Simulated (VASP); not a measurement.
# Al16HO24 (a cell with a defect) in VASP: notebook

Runs on Al16HO24 (a cell with a defect). Level: PBE. Tasks: single point.

All numbers are computed with VASP 6.6.1; they aren't measurements. Logs are shortened: lines on timing, memory, paths and dates and some standing lists are left out, and cuts for length are marked.

## (1) The cell of the first run

The cell holds a defect, 41 atoms: a = 5.181 Å, b = 10.361 Å, c = 10.361 Å, α = 55.29°, β = 55.29°, γ = 55.29°.

## (2) Single point, PBE

File INCAR:

```
ALGO = Normal
EDIFF = 1E-6
ENCUT = 520
GGA = PE
GGA_COMPAT = F
ISIF = 2
ISMEAR = -1
LASPH = T
LCHARG = F
LREAL = Auto
LWAVE = F
NBANDS = 122
NELECT = 194.0
NELM = 120
PREC = Accurate
SIGMA = 0.01
```

File KPOINTS:

```
k-points
0
Gamma
  1 1 1
```

File POSCAR:

```
Al16HO24
1.0
    2.4039417600      1.3879164200      4.3742070900
   -4.8078835200      2.7758328500      8.7484141900
    0.0000000000     -5.5516656900      8.7484141900
Al O H
16 24 1
Direct
    0.6495225775      0.3355248607      0.3058518065
    0.8522695777      0.4278442729      0.4274722689
    0.1576854462      0.0740256347      0.0696808904
    0.3500362183      0.1793609764      0.1735272185
    0.6620638885      0.3254028562      0.8174988432
    0.8571870622      0.4252523520      0.9372088914
    0.1526896580      0.0750423848      0.5740996988
    0.3627933259      0.1776374205      0.6723502116
    0.6335917807      0.8291036428      0.3264904022
    0.8529260968      0.9281621828      0.4241172548
    0.1225864792      0.5715329303      0.0755057479
    0.3251549405      0.6797335098      0.1784085249
    0.6412128473      0.8246180100      0.8245474162
    0.8486400436      0.9332279414      0.9219514490
    0.1442842759      0.5731012377      0.5758554164
    0.3492017088      0.6755782574      0.6788018796
    0.4438452904      0.0255243764      0.3781377853
    0.9505777503      0.1291051556      0.2725343860
    0.0580630090      0.3664333973      0.2427328194
    0.7478151284      0.2205511035      0.0388486818
    0.2598177818      0.2848038664      0.4656671417
    0.4721153081      0.4925231019      0.1333834628
    0.4497397185      0.0179307777      0.8771210757
    0.9637054261      0.1274054822      0.7705667356
    0.0541337608      0.3731898664      0.7240570759
    0.7536089558      0.2156678787      0.5412844350
    0.3194420940      0.2549438198      0.9372031112
    0.5546580739      0.4800991323      0.6196138570
    0.4376096858      0.5260304639      0.3781654782
    0.9098809824      0.6385553805      0.2806953524
    0.0516374988      0.8750267186      0.2265502847
    0.7329164061      0.7149379432      0.0363878076
    0.2416080695      0.7875498048      0.4680824767
    0.5589378641      0.9745377677      0.1229130186
    0.4402844467      0.5220983739      0.8789221294
    0.9409555216      0.6303597539      0.7728723541
    0.0568064028      0.8717884422      0.7262401521
    0.7455101059      0.7174923980      0.5364072427
    0.2362220551      0.7917999775      0.9632271026
    0.5627110792      0.9763151796      0.6184127225
    0.9602676000      0.4014120509      0.0691549074
```

Potentials or basis: VASP PAW PBE potentials, release 64 (Al, O, H).

Launch:

```sh
$ cat potpaw_PBE.64/Al/POTCAR potpaw_PBE.64/O/POTCAR potpaw_PBE.64/H/POTCAR > POTCAR
$ mpirun -np 1 vasp_gam > vasp.out
```

OUTCAR:

```text
EDIFF = 1E-6
   ENCUT = 520
   GGA = PE
   ISIF = 2
   ISMEAR = -1
   LASPH = T
   LREAL = Auto
   NELECT = 194.0
   NELM = 120
   PREC = Accurate

 ion  position               nearest neighbor table
   1  0.650  0.336  0.306-  21 1.87  22 1.88  18 1.89  41 1.98  29 1.99  19 1.99  26 2.25  12 2.76
                             2 2.76   4 2.80   8 2.93   6 3.00   2 3.24  10 3.31  11 3.35
   2  0.852  0.428  0.427-  28 1.85  19 1.87  21 1.88  30 1.90  29 2.02  26 2.03   1 2.76  11 2.80
                             7 2.83  15 2.83   5 3.19   1 3.24   9 3.27
   3  0.158  0.074  0.070-  20 1.86  23 1.87  27 1.91  31 1.91  34 1.98  18 2.00   4 2.67  14 2.76
                             6 2.80  10 2.84   8 3.24  12 3.25   4 3.30
   4  0.350  0.179  0.174-  20 1.85  19 1.89  17 1.93  18 1.95  34 1.99  27 2.18   3 2.67   1 2.80
                             9 2.81   5 2.85  11 3.18   7 3.28   3 3.30
   5  0.662  0.325  0.817-  27 1.78  24 1.87  28 1.90  25 1.92  35 1.96  20 2.10   6 2.78   8 2.80
                            16 2.81   4 2.85   2 3.19  14 3.21   6 3.26
   6  0.857  0.425  0.937-  41 1.58  36 1.92  22 2.00  27 2.01  20 2.02  35 2.09  25 2.09   5 2.78
                             3 2.80  15 2.88  11 2.92   1 3.00  13 3.23   5 3.26
   7  0.153  0.075  0.574-  26 1.82  17 1.87  37 1.92  24 1.94  40 1.97  21 2.04   8 2.68  14 2.79
                            10 2.81   2 2.83   8 3.23  16 3.27   4 3.28
   8  0.363  0.178  0.672-  26 1.81  25 1.88  23 1.92  24 1.95  40 1.99  21 2.01   7 2.68   5 2.80
                            13 2.82   1 2.93  15 3.23   7 3.23   3 3.24
   9  0.634  0.829  0.326-  30 1.80  33 1.83  34 1.87  17 1.94  31 2.01  38 2.05  10 2.68  12 2.78
                             4 2.81  16 2.82  10 3.20   2 3.27  14 3.30
  10  0.853  0.928  0.424-  33 1.83  40 1.85  18 1.90  31 1.95  17 1.98  38 2.04   9 2.68   7 2.81
                             3 2.84  15 2.84   9 3.20  13 3.26   1 3.31
  11  0.123  0.572  0.076-  32 1.81  22 1.82  35 1.88  19 1.89  30 2.09  39 2.15  12 2.73   2 2.80
                            14 2.88   6 2.92   4 3.18  16 3.21  12 3.25   1 3.35
  12  0.325  0.680  0.178-  31 1.85  32 1.87  22 1.87  29 1.93  30 1.97  39 2.04  11 2.73   1 2.76
                             9 2.78  13 2.84  11 3.25   3 3.25  15 3.27
  13  0.641  0.825  0.825-  39 1.85  36 1.86  40 1.91  23 1.91  37 2.01  32 2.02  14 2.71   8 2.82
                            16 2.83  12 2.84   6 3.23  14 3.23  10 3.26
  14  0.849  0.933  0.922-  39 1.81  34 1.87  24 1.89  23 1.95  37 1.97  32 2.14  13 2.71   3 2.76
                             7 2.79  11 2.88   5 3.21  13 3.23   9 3.30
  15  0.144  0.573  0.576-  38 1.85  29 1.87  25 1.88  36 1.96  28 1.98  33 2.06  16 2.69   2 2.83
                            10 2.84   6 2.88   8 3.23  16 3.25  12 3.27
  16  0.349  0.676  0.679-  38 1.85  37 1.86  35 1.89  28 1.96  36 1.98  33 2.05  15 2.69   5 2.81
                             9 2.82  13 2.83  11 3.21  15 3.25   7 3.27
  17  0.444  0.026  0.378-   7 1.87   4 1.93   9 1.94  10 1.98
  18  0.951  0.129  0.273-   1 1.89  10 1.90   4 1.95   3 2.00
  19  0.058  0.366  0.243-   2 1.87   4 1.89  11 1.89   1 1.99
  20  0.748  0.221  0.039-   4 1.85   3 1.86   6 2.02   5 2.10
  21  0.260  0.285  0.466-   1 1.87   2 1.88   8 2.01   7 2.04
  22  0.472  0.493  0.133-  11 1.82  12 1.87   1 1.88   6 2.00
[... 16 lines left out ...]
  39  0.236  0.792  0.963-  14 1.81  13 1.85  12 2.04  11 2.15
  40  0.563  0.976  0.618-  10 1.85  13 1.91   7 1.97   8 1.99
  41  0.960  0.401  0.069-   6 1.58   1 1.98

  LATTYP: Found a base centered monoclinic cell.
 ALAT       =    14.1357249055
 B/A-ratio  =     0.6802457681
 C/A-ratio  =     0.3664920511
 COS(beta)  =    -0.1016821385

  Lattice vectors:

 A1 = (   7.2118252800,  -1.3879164300,  -4.3742071000)
 A2 = (   2.4039417600,   6.9395821100,  -4.3742071000)
 A3 = (   2.4039417600,   1.3879164200,   4.3742070900)

Analysis of symmetry for initial positions (statically):
=====================================================================
 Subroutine PRICEL returns:
 Original cell was already a primitive cell.

 Routine SETGRP: Setting up the symmetry group for a
 base centered monoclinic supercell.

 Subroutine GETGRP returns: Found  1 space group operations
 (whereof  1 operations were pure point group operations)
 out of a pool of  4 trial point group operations.

The static configuration has the point symmetry C_1 .

Analysis of symmetry for dynamics (positions and initial velocities):
=====================================================================
 Subroutine PRICEL returns:
 Original cell was already a primitive cell.

 Routine SETGRP: Setting up the symmetry group for a
 base centered monoclinic supercell.

 Subroutine GETGRP returns: Found  1 space group operations
 (whereof  1 operations were pure point group operations)
 out of a pool of  4 trial point group operations.

The dynamic configuration has the point symmetry C_1 .

 Subroutine INISYM returns: Found  1 space group operations
 (whereof  1 operations are pure point group operations),
 and found     1 'primitive' translations

----------------------------------------------------------------------------------------

                                     Primitive cell

  volume of cell :     350.2659

  direct lattice vectors                    reciprocal lattice vectors
     2.403941760  1.387916420  4.374207090     0.207991728  0.120084080  0.076204287
    -4.807883520  2.775832850  8.748414190    -0.103995864  0.060042040  0.038102144
     0.000000000 -5.551665690  8.748414190    -0.000000000 -0.120084080  0.038102144

  length of vectors
     5.180630815 10.361261641 10.361261640     0.251967932  0.125983966  0.125983966

  position of ions in fractional coordinates (direct lattice)
     0.649522578  0.335524861  0.305851807
     0.852269578  0.427844273  0.427472269
     0.157685446  0.074025635  0.069680890
     0.350036218  0.179360976  0.173527218
     0.662063889  0.325402856  0.817498843
     0.857187062  0.425252352  0.937208891
[... 33 lines left out ...]
     0.562711079  0.976315180  0.618412722
     0.960267600  0.401412051  0.069154907

  ion indices of the primitive-cell ions
   primitive index   ion index
                 1           1
                 2           2
                 3           3
                 4           4
                 5           5
                 6           6
[... 33 lines left out ...]
                40          40
                41          41

----------------------------------------------------------------------------------------

 KPOINTS: k-points

Automatic generation of k-mesh.
 Grid dimensions read from file:
 generate k-points for:    1    1    1

 Generating k-lattice:

  Cartesian coordinates                     Fractional coordinates (reciprocal lattice)
     0.207991728  0.120084080  0.076204287     1.000000000  0.000000000  0.000000000
    -0.103995864  0.060042040  0.038102144    -0.000000000  1.000000000  0.000000000
    -0.000000000 -0.120084080  0.038102144     0.000000000  0.000000000  1.000000000

  Length of vectors
     0.251967932  0.125983966  0.125983966

  Shift w.r.t. Gamma in fractional coordinates (k-lattice)
     0.000000000  0.000000000  0.000000000

 Subroutine IBZKPT returns following result:
 ===========================================

 Found      1 irreducible k-points:

 Following reciprocal coordinates:
            Coordinates               Weight
  0.000000  0.000000  0.000000      1.000000
   k-points           NKPTS =      1   k-points in BZ     NKDIM =      1   number of bands    NBANDS=    122
   number of dos      NEDOS =    301   number of ions     NIONS =     41
   total plane-waves  NPLWV = 256000
   dimension x,y,z NGX =    40 NGY =   80 NGZ =   80
   dimension x,y,z NGXF=    80 NGYF=  160 NGZF=  160
   ions per type =              16  24   1
   NGX,Y,Z   is equivalent  to a cutoff of  12.84, 12.84, 12.84 a.u.
   NGXF,Y,Z  is equivalent  to a cutoff of  25.67, 25.67, 25.67 a.u.
 SYSTEM =  unknown system
   PREC   = accura    normal or accurate (medium, high low for compatibility)
   ISTART =      0    job   : 0-new  1-cont  2-samecut
   ICHARG =      2    charge: 1-file 2-atom 10-const
   ISPIN  =      1    spin polarized calculation?
   LNONCOLLINEAR =      F non collinear calculations
   LSORBIT =      F    spin-orbit coupling
   LASPH  =      T    aspherical Exc in radial PAW
   ENCUT  =  520.0 eV  38.22 Ry    6.18 a.u.   9.63 19.27 19.27*2*pi/ulx,y,z
   NELM   =    120;   NELMIN=  2; NELMDL= -5     # of ELM steps
   EDIFF  = 0.1E-05   stopping-criterion for ELM
   LREAL  =      T    real-space projection
   EDIFFG = 0.1E-04   stopping-criterion for IOM
   NSW    =      0    number of steps for IOM
   IBRION =     -1    ionic relax: 0-MD 1-quasi-New 2-CG
   NFREE  =      0    steps in history (QN), initial steepest desc. (CG)
   ISIF   =      2    stress and relaxation
   ISYM   =      2    0-nonsym 1-usesym 2-fastsym
   POTIM  = 0.5000    time-step for ionic-motion
   TEBEG  =    0.0;   TEEND  =   0.0 temperature during run
   PSTRESS=    0.0 pullay stress
   NELECT =     194.0000    total number of electrons
   NUPDOWN=      -1.0000    fix difference up-down
   EMIN   =  10.00;   EMAX   =-10.00  energy-range for DOS
   EFERMI =   0.00;   METHOD = LEGACY
   ISMEAR =    -1;   SIGMA  =   0.01  broadening in eV -4-tet -1-fermi 0-gaus
   EFERMI_NEDOS =   21; number of points for ismear=-14 and -15
   IALGO  =     38    algorithm
   IMIX   =      4    mixing-type and parameters
     AMIX     =   0.40;   BMIX     =  1.00
     AMIX_MAG =   1.60;   BMIX_MAG =  1.00
  volume/ion in A,a.u.               =       8.54        57.65
  Fermi-wavevector in a.u.,A,eV,Ry     =   1.344444  2.540631 24.592943  1.807530
  Thomas-Fermi vector in A             =   2.472437
   LORBIT       =      0    0 simple, 1 ext, 2 COOP (PROOUT), +10 PAW based schemes
   GGA     = PE    functional components
   LHFCALC =     F    Hartree Fock is set to
   AEXX    =    0.0000 exact exchange contribution
   IVDW    =     0    specifies the selected vdW correction
   LEPSILON=     F    determine dielectric tensor
   LRPA    =     F    only Hartree local field effects (RPA)
 non-spin polarized calculation
  energy-cutoff  :      520.00
  volume of cell :      350.27
 maximum number of plane-waves:      4692
 NGX is ok and might be reduce to    40

 number of electron     194.0000002 magnetization

 Free energy of the ion-electron system (eV)
  ---------------------------------------------------
  ext. energy  EPLUGINS =         0.00000000
  ---------------------------------------------------
  free energy    TOTEN  =      -286.97886169 eV

  energy without entropy =     -286.97886169  energy(sigma->0) =     -286.97886169

 E-fermi :   8.9909     XC(G=0): -11.6177

 val. band max:        8.6857410631   @ k =   0.0000   0.0000   0.0000
 cond. band min:      12.0048233719   @ k =   0.0000   0.0000   0.0000
 fundamental gap:      3.3190823088
 Fermi energy:         8.9909235028

 k-point     1 :       0.0000    0.0000    0.0000
  band No.  band energies     occupation
      1     -13.1960      2.00000
      2     -12.1978      2.00000
      3     -12.1703      2.00000
      4     -12.0905      2.00000
      5     -11.9653      2.00000
      6     -11.9033      2.00000
[... 101 lines left out ...]
    108      15.3584      0.00000
    109      15.5895      0.00000
 [bands above 109 left out]

------------------------ aborting loop because EDIFF is reached ----------------------------------------

  FORCE on cell =-STRESS in cart. coord.  units (eV):
  Direction    XX          YY          ZZ          XY          YZ          ZX
  --------------------------------------------------------------------------------------
  -------------------------------------------------------------------------------------
  Total       28.0634560     22.2923568     16.3473320     -1.9033789     -2.8142912     -0.2733362
  in kB      128.3671495    101.9691338     74.7755520     -8.7063877    -12.8730596     -1.2502875
  external PRESSURE =     101.7039451 kB  Pullay stress =       0.0000000 kB

 VOLUME and BASIS-vectors are now :
 -----------------------------------------------------------------------------
  energy-cutoff  :      520.00
  volume of cell :      350.27
      direct lattice vectors                 reciprocal lattice vectors
     2.403941760  1.387916420  4.374207090     0.207991728  0.120084080  0.076204287
    -4.807883520  2.775832850  8.748414190    -0.103995864  0.060042040  0.038102144
     0.000000000 -5.551665690  8.748414190    -0.000000000 -0.120084080  0.038102144

 POSITION                                       TOTAL-FORCE (eV/Angst)
 -----------------------------------------------------------------------------------
     -0.05175      0.13486      8.45218        -0.016765     -0.021663      0.029902
     -0.00822     -0.00268     11.21067         0.014017     -0.010122      0.048043
      0.02316      0.03749      1.94695         0.016488      0.024221     -0.030380
     -0.02088      0.02033      4.61834        -0.009648     -0.000681      0.012276
      0.02706     -2.71633     12.89458        -0.003280     -0.001116     -0.014426
      0.01606     -2.83294     15.66889         0.020855     -0.005495      0.011862
[... 33 lines left out ...]
     -3.34129      0.05786     16.41276         0.012595      0.003348     -0.010702
      0.37849      2.06310      8.31712        -0.117326      0.379661      0.399191
 -----------------------------------------------------------------------------------
    total drift:                                0.000001      0.003204      0.006381

  FREE ENERGIE OF THE ION-ELECTRON SYSTEM (eV)
  ---------------------------------------------------
  free  energy   TOTEN  =      -286.9788616923 eV

  energy  without entropy=     -286.9788616923  energy(sigma->0) =     -286.97886169
```

Wall time 2.5 min (1 thread of Intel Xeon 8481C, shared host); peak memory 0.51 GiB.

What came out:

- Free energy: -286.9789 eV
- Largest force: 0.563 eV/Å

Forces on the atoms (eV/Å):
```
Al  -0.017 -0.022  0.030
Al   0.014 -0.010  0.048
Al   0.016  0.024 -0.030
Al  -0.010 -0.001  0.012
Al  -0.003 -0.001 -0.014
Al   0.021 -0.005  0.012
Al   0.004 -0.016  0.001
Al  -0.003 -0.013  0.011
Al  -0.003 -0.006 -0.001
Al  -0.023  0.027  0.007
Al   0.043 -0.040 -0.087
Al   0.008  0.007 -0.046
Al   0.010 -0.002 -0.030
Al   0.023 -0.027 -0.007
Al  -0.015  0.007 -0.025
Al   0.001 -0.001 -0.004
O   -0.020  0.002 -0.008
O   -0.099  0.076 -0.037
O    0.028 -0.090  0.036
O   -0.034 -0.010  0.057
O    0.002 -0.046  0.033
O    0.072 -0.102 -0.073
O    0.022 -0.021 -0.036
O    0.014 -0.031  0.012
O   -0.014 -0.009 -0.010
O    0.007 -0.025  0.004
O    0.074 -0.009 -0.101
O   -0.010 -0.007 -0.010
O   -0.010 -0.003 -0.011
O    0.007 -0.011 -0.006
O    0.001  0.006 -0.003
O    0.006 -0.023 -0.025
O   -0.031  0.015 -0.008
O    0.006 -0.008  0.006
O   -0.002 -0.002 -0.027
O   -0.015  0.025 -0.027
O    0.007 -0.006  0.006
O   -0.009  0.007 -0.024
O    0.038 -0.034 -0.013
O    0.013  0.003 -0.011
H   -0.117  0.380  0.399
```

Caveat: the k points lie up to 1.22 Å⁻¹ apart, too coarse for converged energies, forces and pressures; the cell carries a net charge on a neutralising background, which shifts energy and pressure; the cell is charged against a uniform background, so pressure and absolute levels hang on convention.

(Part 1 of 2 ends here.)
